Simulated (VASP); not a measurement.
Ti14W (a cell with a defect): single point with PBE

The system is Ti14W (a cell with a defect).

```
Ti W
1.0
     5.87871    0.00000    0.00000
    -2.93936    5.09112    0.00000
     0.00000    0.00000    9.29704
Ti W
14 1
Direct
  0.16693 0.33940 0.12403
  0.32926 0.17666 0.87504
  0.16927 0.84266 0.12692
  0.35251 0.67565 0.37798
  0.15431 0.86167 0.61549
  0.32490 0.67174 0.87329
  0.66294 0.33686 0.12749
  0.83226 0.15539 0.37816
  0.64475 0.35236 0.61569
  0.83408 0.18125 0.87370
  0.66711 0.83929 0.12237
  0.83035 0.67745 0.37256
  0.65728 0.85074 0.62724
  0.83625 0.66976 0.87520
  0.13685 0.37026 0.62454
```

| Property | Result |
| --- | --- |
| Program | VASP 6.6.1 |
| Task | single point |
| Functional | PBE |
| Potentials or basis | VASP PAW PBE potentials, release 64 (Ti_sv, W_sv) |
| Cutoff | 400 eV |
| k mesh | 4 × 4 × 2 |
| Occupations | methfessel-paxton, width 0.1 eV |
| Spin | no spin polarisation |
| Dipole correction | no |
| Further INCAR settings | ALGO = Normal; EDIFF = 1e-06; NBANDS = 104 |

| Quantity | Value |
| --- | --- |
| Pressure | -4.6 GPa |
| Largest force | 0.023 eV/Å |
| Band gap on the k mesh | zero (band 91 reaches 8.08 eV, above the bottom of band 92 at 7.49 eV) |

Forces on the atoms (eV/Å):
```
Ti  -0.005  0.003 -0.001
Ti  -0.002  0.001 -0.009
Ti  -0.006 -0.010  0.006
Ti   0.003 -0.001  0.011
Ti  -0.001 -0.012  0.004
Ti  -0.002  0.001 -0.003
Ti   0.010  0.011  0.001
Ti  -0.002 -0.007  0.009
Ti   0.014  0.018 -0.004
Ti   0.004  0.010 -0.007
Ti   0.011 -0.005  0.003
Ti  -0.008 -0.005  0.003
Ti  -0.014 -0.001 -0.005
Ti  -0.005  0.001 -0.003
W    0.003 -0.006 -0.006
```

Stress tensor (GPa, compression positive):
```
-4.64  0.42 -0.50
 0.42 -4.16  0.29
-0.50  0.29 -4.97
```

Levels at points of the mesh, in eV from the Fermi level:
| k point | band 90 | band 91 | band 92 | band 93 | band 94 | band 95 |
| --- | --- | --- | --- | --- | --- | --- |
| (0.00, 0.00, 0.00) | 0.24 | 0.37 | 0.54 | 0.56 | 0.58 | 0.62 |
| (0.50, 0.00, 0.00) | -0.31 | -0.14 | -0.09 | -0.02 | 0.08 | 0.14 |
| (0.00, 0.50, 0.00) | -0.31 | -0.14 | -0.09 | -0.02 | 0.08 | 0.14 |
| (0.50, 0.50, 0.00) | -0.24 | -0.14 | -0.11 | 0.02 | 0.09 | 0.15 |
| (0.00, 0.00, 0.50) | 0.41 | 0.46 | 0.57 | 0.58 | 0.67 | 0.72 |
| (0.50, 0.00, 0.50) | -0.28 | -0.19 | -0.09 | 0.12 | 0.25 | 0.30 |
| (0.00, 0.50, 0.50) | -0.28 | -0.19 | -0.09 | 0.12 | 0.26 | 0.30 |
| (0.50, 0.50, 0.50) | -0.24 | -0.14 | -0.02 | -0.01 | 0.16 | 0.29 |

Run time: 8.9 min on 1 thread of AMD EPYC 9R45 96-Core Processor (Zen 5) (shared host), peak memory 0.44 GiB.

Caveat: spin-orbit coupling is left out, which moves the levels of the heavy elements.
